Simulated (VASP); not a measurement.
Input of a VASP 6.6.1 run:

INCAR

```
PREC = Accurate
ENCUT = 500
EDIFF = 1E-6
ISMEAR = 0
SIGMA = 0.1
LREAL = False
LASPH = True
NELM = 120
ALGO = Normal
ISIF = 2
LWAVE = False
LCHARG = True
GGA = PE
LELF = True
LVHAR = True
NBANDS = 24
GGA_COMPAT = False
```

Contents of KPOINTS:

```
regular mesh
0
Gamma
  6 6 6
```

POSCAR

```
Zr2Sc
1.0
    0.0000000000      2.9377215037      2.9377215037
    2.9377215037      0.0000000000      2.9377215037
    2.9377215037      2.9377215037      0.0000000000
Zr Sc
2 1
Direct
    0.2500000000      0.2500000000      0.2500000000
    0.7500000000      0.7500000000      0.7500000000
    0.0000000000      0.0000000000      0.0000000000
```

Potentials or basis: VASP PAW PBE potentials, release 64 (Zr_sv, Sc_sv).

Launch:

```console
$ cat potpaw_PBE.64/Zr_sv/POTCAR potpaw_PBE.64/Sc_sv/POTCAR > POTCAR
$ mpirun -np 1 vasp_std > vasp.out
```

Q: Predict the band gap on the k mesh.

A: Zero (an odd number of electrons rules out a gap without spin polarisation).

Q: Predict the pressure.

A: 48.6 GPa.

Caveat: the cell stands under pressure.

The PBE single point behind this (3 atoms in its input) took 20 s on one MPI rank of Intel Xeon 8481C. The host was shared with other jobs.
